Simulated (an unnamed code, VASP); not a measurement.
## One calculation of CaF2, two programs

Contents of INCAR:

```
ALGO = Normal
EDIFF = 1E-6
ENCUT = 600
GGA = PS
GGA_COMPAT = F
ISIF = 2
ISMEAR = 0
LASPH = T
LCHARG = F
LREAL = F
LWAVE = F
NBANDS = 19
NELM = 120
PREC = Accurate
SIGMA = 0.05
```

Contents of KPOINTS:

```
k-points
0
Gamma
  8 8 8
```

File POSCAR:

```
CaF2
1.0
    3.6323212507      0.0000000000      0.0000000000
    0.0000000000      3.6323212507      0.0000000000
    0.0000000000      0.0000000000      3.2212026079
Ca F
1 2
Direct
    0.0000000000      0.0000000000      0.5000000000
    0.0000000000      0.5000000000      0.0000000000
    0.5000000000      0.0000000000      0.0000000000
```

Input for the unnamed code:

```yaml
crystal:
  lattice:
    - [3.6323212507, 0.0, 0.0]
    - [0.0, 3.6323212507, 0.0]
    - [0.0, 0.0, 3.2212026079]
  atoms:
    - { symbol: Ca, position: [0.0, 0.0, 0.5] }
    - { symbol: F, position: [0.0, 0.5, 0.0] }
    - { symbol: F, position: [0.5, 0.0, 0.0] }
basis:
  ecutwfc: 420
kpoints:
  mp_grid: { grid: [8, 8, 8] }
hamiltonian:
  xc: pbesol
scf:
  occupations: { method: gaussian, width: 0.05 }
output:
  forces: true
  stress: true
  eigenvalues: true
  write_density: true
  write_potential: true
  elf: true
  volumetric_format: npy
```

Alike in both runs: task single point; functional PBEsol; k mesh 8 × 8 × 8; occupations gaussian, width 0.05 eV; no spin polarisation.

|  | VASP | unnamed code |
| --- | --- | --- |
| version | VASP 6.6.1 | unnamed code |
| potentials or method | VASP PAW PBE potentials, release 64 (Ca_sv, F), cutoff 600 eV | scalar-relativistic, plane waves, PAW |
| valence electrons in the cell | 24 | 24 |

The unnamed code gave:

| Property | Result |
| --- | --- |
| gap on the k mesh at the Fermi level (eV) | 4.51 |
| least direct gap on the mesh (eV) | 5.08 |
| pressure (GPa) | -4.3 |
| traceless stress, the component that is largest in VASP (GPa) | -12.53 |

Q: What did VASP give for the same quantities?

A: gap on the k mesh at the Fermi level (eV): 4.50; least direct gap on the mesh (eV): 5.07; pressure (GPa): -4.2; traceless stress, the component that is largest in VASP (GPa): -12.39.

VASP's potentials were made for PBE, not for PBEsol.

Cost of the runs:

- unnamed code: 4.6 s of wall time on 1 thread (processor not recorded), started by `dft run input.yaml --threads 1 --pin off --max-ram 1228MiB --backend cpu --events-out ev --progress --plain --runs-dir out`.

Each time is that of a single run on a host shared with other jobs, which can slow it. A run may also have computed things that aren't shown. The unnamed code was a development build. These times show the scale of the cost.
